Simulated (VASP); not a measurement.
# CsAg5TeSeS (a cell with a defect): single point with PBE

The system is CsAg5TeSeS (a cell with a defect).

```
CELL_PARAMETERS angstrom
4.29700 -0.00745 0.01221
-0.00745 4.33423 -0.02466
0.03182 -0.06426 11.32161
ATOMIC_POSITIONS crystal
Cs 0.48639 0.49151 0.52519
Te 0.47411 0.39687 0.99759
Ag 0.98742 0.05527 0.00970
Ag 0.02092 0.53584 0.20186
Ag 0.48435 0.97639 0.20539
Ag 0.01018 0.44859 0.79334
Ag 0.50291 0.95749 0.80127
S 0.10412 0.98670 0.33277
Se 0.06212 0.01781 0.67267
```

```
Program             : VASP 6.6.1
Task                : single point
Functional          : PBE
Potentials or basis : VASP PAW PBE potentials, release 64 (Cs_sv, Te, Ag, S, Se)
Cutoff              : 520 eV
k mesh              : 4 × 4 × 2, shifted
Occupations         : fermi-dirac, width 0.1 eV
Spin                : collinear spin, zero start
Starting moments    : [0.0, 0.0, 0.0, 0.0, 0.0, 0.0, 0.0, 0.0, 0.0] μB
```

| Property | Result |
| --- | --- |
| Largest force | 3.067 eV/Å |
| Net moment | 0.00 μB per cell |
| Valence electrons inside the program's atomic spheres | Cs 6.57; Te 3.30; Ag 9.84, 9.76, 9.90, 9.88 (each value once); S 3.63; Se 3.84 |

Forces in eV/Å, atoms in the order of the input:
```
Cs   0.664  0.150 -1.006
Te   0.991  1.549  0.106
Ag  -0.638 -1.254  0.196
Ag  -0.340 -0.647  0.135
Ag   2.562  0.319 -1.556
Ag  -0.385  2.247  1.337
Ag   1.254 -0.266  0.831
S   -2.562  0.274  1.136
Se  -1.547 -2.372 -1.179
```

Levels at points of the mesh, in eV from the Fermi level:
Spin up:
| k point | band 37 | band 38 | band 39 | band 40 | band 41 | band 42 | band 43 | band 44 | band 45 | band 46 |
| --- | --- | --- | --- | --- | --- | --- | --- | --- | --- | --- |
| (0.00, 0.12, 0.00) | -0.87 | -0.36 | -0.28 | -0.07 | 0.21 | 0.92 | 2.82 | 2.97 | 3.81 | 4.06 |
Spin down:
| k point | band 37 | band 38 | band 39 | band 40 | band 41 | band 42 | band 43 | band 44 | band 45 | band 46 |
| --- | --- | --- | --- | --- | --- | --- | --- | --- | --- | --- |
| (0.00, 0.12, 0.00) | -0.87 | -0.36 | -0.28 | -0.07 | 0.21 | 0.92 | 2.82 | 2.97 | 3.81 | 4.06 |

Run time: 5.1 min on 1 thread of Intel(R) Xeon(R) Platinum 8375C CPU @ 2.90GHz (Ice Lake), with other jobs on the host, peak memory 0.53 GiB.

Caveat: the k points lie up to 0.37 Å⁻¹ apart; the cell carries a net charge on a neutralising background, which shifts energy and pressure; the cell is charged against a uniform background, so pressure and absolute levels hang on convention; no moment was typed at the start, so none could form; spin-orbit coupling is left out, which moves the levels of the heavy elements.
